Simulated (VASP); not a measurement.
# YbN (Imm2) in VASP: single point with PBE+U

Aim: the single point of YbN with PBE+U.

Program: VASP 6.6.1. These are calculated values, not measurements. Logs are shortened: lines on timing, memory, paths and dates and some standing lists are left out, and cuts for length are marked.

### Step 1. The cell of the first run

It takes space group Imm2 (No. 44, orthorhombic). The conventional cell has a = 3.650 Å, b = 3.650 Å, c = 5.162 Å, α = 90.00°, β = 90.00°, γ = 90.00°. Yb (site symmetry mm2) has 4 N at 2.13 to 2.36 Å within 2.8 Å. N (site symmetry mm2) has 4 Yb at 2.13 to 2.36 Å within 2.8 Å.

### Step 2. Single point, PBE+U, collinear spin, ferromagnetic start (atom 1 (Yb) moved 0.2 Å along z)

INCAR reads:

```
PREC = Accurate ; ENCUT = 520
EDIFF = 1E-7 ; ISMEAR = 0
SIGMA = 0.05 ; LREAL = F
LASPH = T ; NELM = 150
ALGO = Normal ; ISIF = 2
LWAVE = F ; LCHARG = F
ISPIN = 2 ; MAGMOM = 1.08 0
LORBIT = 11 ; LMAXMIX = 6
LDAU = T ; LDAUTYPE = 2
LDAUL = 3 -1 ; LDAUU = 6 0
LDAUJ = 0 0 ; LDAUPRINT = 1
GGA = PE ; NBANDS = 26
```

KPOINTS reads:

```
Automatic mesh
0
Gamma
  8 8 8
```

POSCAR reads:

```
YbN
1.0
    0.0000000000      2.5811819695      2.5811819695
    2.5811819695      0.0000000000      2.5811819695
    2.5811819695      2.5811819695      0.0000000000
Yb N
1 1
Direct
    0.0387419412      0.0387419412     -0.0387419412
    0.2500000000      0.2500000000      0.2500000000
```

Potentials or basis: VASP PAW PBE potentials, release 64 (Yb, N).

Run with:

```sh
$ cat potpaw_PBE.64/Yb/POTCAR potpaw_PBE.64/N/POTCAR > POTCAR
$ mpirun -np 1 vasp_std > vasp.out
```

OUTCAR:

```text
PREC = Accurate
   ENCUT = 520
   EDIFF = 1E-7
   ISMEAR = 0
   LREAL = F
   LASPH = T
   NELM = 150
   ISIF = 2
   ISPIN = 2
   LORBIT = 11
   GGA = PE

 ion  position               nearest neighbor table
   1  0.039  0.039  0.961-   2 2.13   2 2.13   2 2.36   2 2.36
   2  0.250  0.250  0.250-   1 2.13   1 2.13   1 2.36   1 2.36

  LATTYP: Found a face centered cubic cell.
 ALAT       =     5.1623639390

  Lattice vectors:

 A1 = (   0.0000000000,   2.5811819695,   2.5811819695)
 A2 = (   2.5811819695,   0.0000000000,   2.5811819695)
 A3 = (   2.5811819695,   2.5811819695,   0.0000000000)

Analysis of symmetry for initial positions (statically):
=====================================================================
 Subroutine PRICEL returns:
 Original cell was already a primitive cell.

 Routine SETGRP: Setting up the symmetry group for a
 face centered cubic supercell.

 Subroutine GETGRP returns: Found  4 space group operations
 (whereof  4 operations were pure point group operations)
 out of a pool of 48 trial point group operations.

The static configuration has the point symmetry C_2v.

Analysis of symmetry for dynamics (positions and initial velocities):
=====================================================================
 Subroutine PRICEL returns:
 Original cell was already a primitive cell.

 Routine SETGRP: Setting up the symmetry group for a
 face centered cubic supercell.

 Subroutine GETGRP returns: Found  4 space group operations
 (whereof  4 operations were pure point group operations)
 out of a pool of 48 trial point group operations.

The dynamic configuration has the point symmetry C_2v.

Analysis of structural, dynamic, and magnetic symmetry:
=====================================================================
 Subroutine PRICEL returns:
 Original cell was already a primitive cell.

 Routine SETGRP: Setting up the symmetry group for a
 face centered cubic supercell.

 Subroutine GETGRP returns: Found  4 space group operations
 (whereof  4 operations were pure point group operations)
 out of a pool of 48 trial point group operations.

The overall configuration has the point symmetry C_2v.

 Subroutine INISYM returns: Found  4 space group operations
 (whereof  4 operations are pure point group operations),
 and found     1 'primitive' translations

----------------------------------------------------------------------------------------

                                     Primitive cell

  volume of cell :      34.3943

  direct lattice vectors                    reciprocal lattice vectors
     0.000000000  2.581181969  2.581181969    -0.193709706  0.193709706  0.193709706
     2.581181969  0.000000000  2.581181969     0.193709706 -0.193709706  0.193709706
     2.581181969  2.581181969  0.000000000     0.193709706  0.193709706 -0.193709706

  length of vectors
     3.650342548  3.650342548  3.650342548     0.335515052  0.335515052  0.335515052

  position of ions in fractional coordinates (direct lattice)
[... 105 lines left out ...]
   angular momentum for each species LDAUL =     3   -1
   U (eV)           for each species LDAUU =   6.0  0.0
   J (eV)           for each species LDAUJ =   0.0  0.0
   GGA     = PE    functional components
   LHFCALC =     F    Hartree Fock is set to
   AEXX    =    0.0000 exact exchange contribution
   IVDW    =     0    specifies the selected vdW correction
   LEPSILON=     F    determine dielectric tensor
   LRPA    =     F    only Hartree local field effects (RPA)
 spin polarized calculation
 Gauss-broadening in eV      SIGMA  =   0.05
  energy-cutoff  :      520.00
  volume of cell :       34.39
 maximum number of plane-waves:       941
   NGX = 13   NGY = 13   NGZ = 13

atom =   1  type =  1  l = 3

 onsite density matrix

spin component  1

  1.0063  0.0000 -0.0013  0.0000 -0.0015  0.0000 -0.0018
  0.0000  1.0085  0.0000 -0.0050  0.0000  0.0000  0.0000
 -0.0013  0.0000  1.0045  0.0000  0.0025  0.0000  0.0015
  0.0000 -0.0050  0.0000  1.0040  0.0000 -0.0000  0.0000
 -0.0015  0.0000  0.0025  0.0000  1.0045  0.0000  0.0013
  0.0000  0.0000  0.0000 -0.0000  0.0000  1.0049  0.0000
 -0.0018  0.0000  0.0015  0.0000  0.0013  0.0000  1.0063

spin component  2

  0.7206  0.0000  0.2333  0.0000  0.2329  0.0000  0.2834
  0.0000  1.0074  0.0000 -0.0052  0.0000 -0.0000  0.0000
  0.2333  0.0000  0.8107  0.0000 -0.1907  0.0000 -0.2329
  0.0000 -0.0052  0.0000  1.0033  0.0000  0.0000  0.0000
  0.2329  0.0000 -0.1907  0.0000  0.8107  0.0000 -0.2333
  0.0000 -0.0000  0.0000  0.0000  0.0000  1.0042  0.0000
  0.2834  0.0000 -0.2329  0.0000 -0.2333  0.0000  0.7206

 occupancies and eigenvectors

  o =  0.0536  v =  0.0000  0.0000  0.0000  0.0000  0.0000  0.0000  0.0000 -0.5460  0.0000  0.4493  0.0000  0.4493 -0.0000  0.5460      0.0000  0.0000  0.0000  0.0000  0.0000  0.0000  0.0000  0.0000  0.0000  0.0000  0.0000  0.0000  0.0000  0.0000
  o =  0.9998  v =  0.0000  0.0000  0.0000  0.0000  0.0000  0.0000  0.0000 -0.0000 -0.5608 -0.0000 -0.8279 -0.0000  0.0000  0.0000      0.0000  0.0000  0.0000  0.0000  0.0000  0.0000  0.0000  0.0000  0.0000  0.0000  0.0000  0.0000  0.0000  0.0000
  o =  1.0008  v =  0.0000 -0.5442  0.0000 -0.8389  0.0000 -0.0000 -0.0000  0.0000  0.0000  0.0000  0.0000  0.0000  0.0000  0.0000      0.0000  0.0000  0.0000  0.0000  0.0000  0.0000  0.0000  0.0000  0.0000  0.0000  0.0000  0.0000  0.0000  0.0000
  o =  1.0014  v =  0.0000  0.0000  0.0000  0.0000  0.0000  0.0000  0.0000  0.0979  0.0000 -0.7003 -0.0000  0.7003  0.0000  0.0979      0.0000  0.0000  0.0000  0.0000  0.0000  0.0000  0.0000  0.0000  0.0000  0.0000  0.0000  0.0000  0.0000  0.0000
  o =  1.0020  v =  0.0687  0.0000 -0.7038  0.0000  0.7038  0.0000  0.0687  0.0000  0.0000  0.0000  0.0000  0.0000  0.0000  0.0000      0.0000  0.0000  0.0000  0.0000  0.0000  0.0000  0.0000  0.0000  0.0000  0.0000  0.0000  0.0000  0.0000  0.0000
  o =  1.0037  v =  0.0000  0.0000  0.0000  0.0000  0.0000  0.0000  0.0000 -0.4493  0.0000 -0.5460  0.0000 -0.5460  0.0000  0.4493      0.0000  0.0000  0.0000  0.0000  0.0000  0.0000  0.0000  0.0000  0.0000  0.0000  0.0000  0.0000  0.0000  0.0000
  o =  1.0040  v =  0.0000  0.0000  0.0000  0.0000  0.0000  0.0000  0.0000 -0.7003 -0.0000 -0.0979 -0.0000  0.0979 -0.0000 -0.7003      0.0000  0.0000  0.0000  0.0000  0.0000  0.0000  0.0000  0.0000  0.0000  0.0000  0.0000  0.0000  0.0000  0.0000
  o =  1.0042  v =  0.0000  0.0000  0.0000  0.0000  0.0000  0.0000  0.0000 -0.0000  0.0000  0.0000  0.0000  0.0000  1.0000 -0.0000      0.0000  0.0000  0.0000  0.0000  0.0000  0.0000  0.0000  0.0000  0.0000  0.0000  0.0000  0.0000  0.0000  0.0000
  o =  1.0046  v =  0.7038 -0.0000  0.0687 -0.0000 -0.0687 -0.0000  0.7038  0.0000  0.0000  0.0000  0.0000  0.0000  0.0000  0.0000      0.0000  0.0000  0.0000  0.0000  0.0000  0.0000  0.0000  0.0000  0.0000  0.0000  0.0000  0.0000  0.0000  0.0000
  o =  1.0047  v =  0.4514  0.0000  0.5443  0.0000  0.5443  0.0000 -0.4514  0.0000  0.0000  0.0000  0.0000  0.0000  0.0000  0.0000      0.0000  0.0000  0.0000  0.0000  0.0000  0.0000  0.0000  0.0000  0.0000  0.0000  0.0000  0.0000  0.0000  0.0000
  o =  1.0049  v = -0.0000 -0.0000 -0.0000 -0.0000 -0.0000  1.0000  0.0000  0.0000  0.0000  0.0000  0.0000  0.0000  0.0000  0.0000      0.0000  0.0000  0.0000  0.0000  0.0000  0.0000  0.0000  0.0000  0.0000  0.0000  0.0000  0.0000  0.0000  0.0000
  o =  1.0104  v = -0.5443 -0.0000  0.4514  0.0000  0.4514 -0.0000  0.5443  0.0000  0.0000  0.0000  0.0000  0.0000  0.0000  0.0000      0.0000  0.0000  0.0000  0.0000  0.0000  0.0000  0.0000  0.0000  0.0000  0.0000  0.0000  0.0000  0.0000  0.0000
  o =  1.0109  v =  0.0000  0.0000  0.0000  0.0000  0.0000  0.0000  0.0000  0.0000 -0.8279 -0.0000  0.5608  0.0000  0.0000  0.0000      0.0000  0.0000  0.0000  0.0000  0.0000  0.0000  0.0000  0.0000  0.0000  0.0000  0.0000  0.0000  0.0000  0.0000
  o =  1.0118  v =  0.0000 -0.8389 -0.0000  0.5442 -0.0000 -0.0000 -0.0000  0.0000  0.0000  0.0000  0.0000  0.0000  0.0000  0.0000      0.0000  0.0000  0.0000  0.0000  0.0000  0.0000  0.0000  0.0000  0.0000  0.0000  0.0000  0.0000  0.0000  0.0000

 number of electron      29.0000004 magnetization       0.9998572

 Free energy of the ion-electron system (eV)
  ---------------------------------------------------
  ext. energy  EPLUGINS =         0.00000000
  ---------------------------------------------------
  free energy    TOTEN  =       -12.79923867 eV

  energy without entropy =      -12.79923867  energy(sigma->0) =      -12.79923867

 E-fermi :   1.7072     XC(G=0): -10.7466

 val. band max:        1.4968221789   @ k =   0.5000   0.5000   0.0000
 cond. band min:       2.5072443861   @ k =  -0.2500   0.2500   0.0000
 fundamental gap:      1.0104222072
 Fermi energy:         1.7071799331

 spin component 1

 k-point     1 :       0.0000    0.0000    0.0000
  band No.  band energies     occupation
      1     -50.4089      1.00000
      2     -22.7180      1.00000
      3     -21.8354      1.00000
      4     -21.8198      1.00000
      5     -11.0851      1.00000
      6      -5.7191      1.00000
[... 1385 lines left out ...]
     25      19.9546      0.00000
     26      22.3314      0.00000

 [... further k-points ...]
[... 5 lines left out ...]
  --------------------------------------------------------------------------------------
  -------------------------------------------------------------------------------------
  Total        0.3010697      0.3010697     -0.3942595      1.2893779      0.0000000      0.0000000
  in kB       14.0246437     14.0246437    -18.3656733     60.0627141      0.0000000      0.0000000
  external PRESSURE =       3.2278714 kB  Pullay stress =       0.0000000 kB

 VOLUME and BASIS-vectors are now :
 -----------------------------------------------------------------------------
  energy-cutoff  :      520.00
  volume of cell :       34.39
      direct lattice vectors                 reciprocal lattice vectors
     0.000000000  2.581181969  2.581181969    -0.193709706  0.193709706  0.193709706
     2.581181969  0.000000000  2.581181969     0.193709706 -0.193709706  0.193709706
     2.581181969  2.581181969  0.000000000     0.193709706  0.193709706 -0.193709706

 POSITION                                       TOTAL-FORCE (eV/Angst)
 -----------------------------------------------------------------------------------
      2.58118      2.58118      0.20000        -0.000000     -0.000000     -1.589214
      1.29059      1.29059      1.29059         0.000000      0.000000      1.589214
 -----------------------------------------------------------------------------------
    total drift:                               -0.000001     -0.000001     -0.000592

  FREE ENERGIE OF THE ION-ELECTRON SYSTEM (eV)
  ---------------------------------------------------
  free  energy   TOTEN  =       -12.7992386742 eV

  energy  without entropy=      -12.7992386742  energy(sigma->0) =      -12.79923867

 total charge

# of ion       s       p       d       f       tot
--------------------------------------------------
    1        2.196   6.132   0.777  13.100  22.206
    2        1.256   2.454   0.000   0.000   3.710
--------------------------------------------------
tot          3.452   8.587   0.777  13.100  25.916

 magnetization (x)

# of ion       s       p       d       f       tot
--------------------------------------------------
    1        0.002  -0.006   0.006   0.961   0.964
    2       -0.000   0.020   0.000   0.000   0.020
--------------------------------------------------
tot          0.002   0.014   0.006   0.961   0.984
```

Wall time 6.5 min (1 thread of AMD EPYC 9R45 (Zen 5), shared host); peak memory 0.26 GiB.

What came out:

- Free energy: -12.7992 eV
- Pressure: 0.3 GPa
- Largest force: 1.589 eV/Å
- Band gap on the k mesh: 1.01 eV (least direct gap 1.05 eV)
- Net moment: 1.00 μB per cell
- Site moments: Yb +0.96; N +0.02 μB
- Valence electrons inside the program's atomic spheres: Yb 22.21; N 3.71

Forces on the atoms (eV/Å):
```
Yb   0.000  0.000 -1.589
N    0.000  0.000  1.589
```

Stress tensor (GPa, compression positive):
```
 1.40  6.01  0.00
 6.01  1.40  0.00
 0.00  0.00 -1.84
```

Eigenvalues of the final occupation matrices:
```tsv
site	spin	trace	eigenvalues
site 1 f	1	7.04	1.00 1.00 1.00 1.00 1.00 1.01 1.01
site 1 f	2	6.08	0.05 1.00 1.00 1.00 1.00 1.00 1.01
```

Caveat: the cell differs from its parent crystal (atom 1 (Yb) moved 0.2 Å along z); spin-orbit coupling is left out, which moves the levels of the heavy elements; forces of over 1 eV/Å act on the atoms, so gaps and moduli don't describe the material at rest. A k mesh can miss the band edges.
